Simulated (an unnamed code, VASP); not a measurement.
# CSO: VASP beside the unnamed code

```
O C S
1.0
     9.07347    0.00000    0.00000
     0.00000    9.07347    0.00000
     0.00000    0.00000    9.07347
O C S
10 10 10
Direct
  0.78800 0.79967 0.12866
  0.10326 0.68919 0.03072
  0.95644 0.42584 0.55580
  0.04842 0.07053 0.06763
  0.70636 0.16309 0.14147
  0.60036 0.01361 0.79994
  0.33834 0.12565 0.30722
  0.86497 0.43389 0.91291
  0.03485 0.86551 0.41369
  0.33807 0.25829 0.92837
  0.74815 0.73786 0.23391
  0.15177 0.64862 0.91858
  0.99002 0.40961 0.43248
  0.02108 0.03632 0.94675
  0.71148 0.14115 0.26821
  0.52544 0.96241 0.89107
  0.32315 0.16099 0.43009
  0.77386 0.50041 0.85092
  0.14885 0.80665 0.40311
  0.38514 0.34320 0.01311
  0.69687 0.65484 0.37639
  0.21574 0.59451 0.76799
  0.03367 0.38821 0.26719
  0.98541 0.99055 0.78419
  0.71663 0.11319 0.43873
  0.42362 0.89374 0.01246
  0.30312 0.20565 0.59569
  0.65173 0.59129 0.76971
  0.30212 0.72824 0.38899
  0.44926 0.45761 0.12543
```

Alike in both runs: functional PBE; dispersion D3(BJ); k mesh 1 × 1 × 1; occupations fermi-dirac, width 0.05 eV; no spin polarisation.

The unnamed code relaxed the structure, and its values are those at the end. VASP's run is a single point on that final structure, the one shown.

|  | VASP | unnamed code |
| --- | --- | --- |
| version | VASP 6.6.1 | unnamed code |
| potentials or method | VASP PAW PBE potentials, release 64 (O_h, C_h, S) | scalar-relativistic, plane waves, PAW |
| plane-wave cutoff (eV) | 910 | 420 |
| valence electrons in the cell | 160 | 160 |

The unnamed code gave:

- rms of the force components (eV/Å): 0.043

Problem. Estimate VASP's values.

Solution. rms of the force components (eV/Å): 0.157.

One of these differences is far larger than is usual between the two programs; its cause wasn't traced.

Noted on VASP's run: the cutoff is under 1.25 times that of the potentials, so the pressure is a little rough.

Time and hardware:

|  | VASP | unnamed code |
| --- | --- | --- |
| wall time | not given | 61 s |
| run on | 1 core | 1 thread |
| processor | Intel Xeon 6975P-C (Granite Rapids) | Arm Neoverse V2 |
| launch command | `mpirun -np 1 vasp_gam > vasp.out` | `dft run input.yaml --threads 1 --pin off --max-ram 3072MiB --backend cpu --events-out ev --progress --plain --runs-dir out` |

Each time is that of a single run on a shared host, so it is rough. The unnamed code's time covers its whole relaxation, of 12 steps. The unnamed code was a development build.
